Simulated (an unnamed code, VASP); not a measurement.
## Two plane-wave programs on BaO

```xyz
2
Lattice="0.0000 2.7870 2.7870 2.7870 0.0000 2.7870 2.7870 2.7870 0.0000" Properties=species:S:1:pos:R:3 pbc="T T T"
Ba    0.0000    0.0000    0.0000
O     2.7870    2.7870    2.7870
```

Alike in both runs: functional PBE; k mesh 8 × 8 × 8; occupations gaussian, width 0.02 eV; no spin polarisation.

The unnamed code relaxed the structure, and its values are those at the end. VASP's run is a single point on that final structure, the one shown.

```csv
,VASP,unnamed code
version,VASP 6.6.1,unnamed code
potentials or method,"VASP PAW PBE potentials, release 64 (Ba_sv, O)","scalar-relativistic, plane waves, PAW"
plane-wave cutoff (eV),600,420
valence electrons in the cell,16,16
```

```tsv
	VASP	unnamed code	unnamed code less VASP
gap on the k mesh at the Fermi level (eV)	2.04	2.10	+0.063
least direct gap on the mesh (eV)	2.04	2.10	+0.063
pressure (GPa)	1.5	0.0	-1.52
```

Spin-orbit coupling is off throughout.

Run times:

|  | unnamed code | VASP |
| --- | --- | --- |
| wall time | 4.5 s | not given |
| run on | 4 threads | 1 core |
| processor | Intel Xeon at 2.5 GHz (Skylake/Cascade Lake) | Intel Xeon 8259CL |
| launch command | `dft run input.yaml --threads 4 --pin off --max-ram 10240MiB --backend cpu --events-out ev --progress --plain --runs-dir out` | `mpirun -np 1 vasp_std > vasp.out` |

Each run was timed once on a host shared with other jobs, which can slow it. The unnamed code's time covers its whole relaxation, of 4 steps. The unnamed code was a development build. These times show the scale of the cost.
